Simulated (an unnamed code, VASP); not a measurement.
# HfO2: VASP beside the unnamed code

```
Hf O
1.0
     3.10911    0.00000    0.00000
    -1.55455    2.69257    0.00000
     0.00000    0.00000   32.00000
Hf O
1 2
Direct
  0.00000 0.00000 0.50000
  0.33333 0.66667 0.53643
  0.33333 0.66667 0.46357
```

Alike in both runs: functional PBE; dispersion D3(BJ); k mesh 12 × 12 × 1; occupations gaussian, width 0.02 eV; no spin polarisation.

The unnamed code relaxed the structure, and its values are those at the end. VASP's run is a single point on that final structure, the one shown.

```csv
,VASP,unnamed code
version,VASP 6.6.1,unnamed code
potentials or method,"VASP PAW PBE potentials, release 64 (Hf_pv, O), cutoff 520 eV","scalar-relativistic, plane waves, PAW"
valence electrons in the cell,22,38
```

```tsv
	VASP	unnamed code	unnamed code less VASP
gap on the k mesh at the Fermi level (eV)	2.02	2.06	+0.036
least direct gap on the mesh (eV)	2.13	2.17	+0.045
rms of the force components (eV/Å)	0.073	0.000	-0.0732
```

VASP's potentials hold 22 valence electrons a cell and the unnamed code's 38, so a difference there can come from the potentials and not from the codes. The unnamed code's warnings: xc potential rough in thin density.

Spin-orbit coupling is off throughout.

Run times:

- unnamed code: 63 s of wall time on 1 thread of an Arm Neoverse N1, started by `dft run input.yaml --threads 1 --pin off --max-ram 3072MiB --backend cpu --events-out ev --progress --plain --runs-dir out`.

Each time is that of a single run on a shared host, so it is rough. The unnamed code's time covers its whole relaxation, of 2 steps. The unnamed code was a development build. These times show the scale of the cost.
